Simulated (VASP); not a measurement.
NaI, 2 atoms in the cell. Symmetry: Fm-3m, No. 225, cubic system. The conventional cell has a = 6.350 Å, b = 6.350 Å, c = 6.350 Å, α = 90.00°, β = 90.00°, γ = 90.00°. Within 4.2 Å of Na (site symmetry m-3m) lie 6 I at 3.17 Å. Within 4.2 Å of I (site symmetry m-3m) lie 6 Na at 3.17 Å. 

```yaml
Program: VASP 6.6.1
Task: single point
Functional: PBE
Potentials_or_basis: VASP PAW PBE potentials, release 64 (Na_pv, I)
Cutoff: 500 eV
k_mesh: 4 × 4 × 4
Occupations: gaussian, width 0.01 eV
Spin: no spin polarisation
Dipole_correction: no
Further_INCAR_settings: ALGO = Normal; EDIFF = 1e-06; NBANDS = 14
```

Potentials or basis: VASP PAW PBE potentials, release 64 (Na_pv, I).

Command:

```sh
$ cat potpaw_PBE.64/Na_pv/POTCAR potpaw_PBE.64/I/POTCAR > POTCAR
$ mpirun -np 1 vasp_std > vasp.out
```

Hardware: 1 thread of Intel(R) Xeon(R) Processor (Emerald Rapids), with other jobs on the host.

Estimate the wall time of this run.

Run time: 7.2 s on 1 thread of Intel(R) Xeon(R) Processor (Emerald Rapids) (shared host), peak memory 0.19 GiB. Counts: scf iterations 11, k points 8.
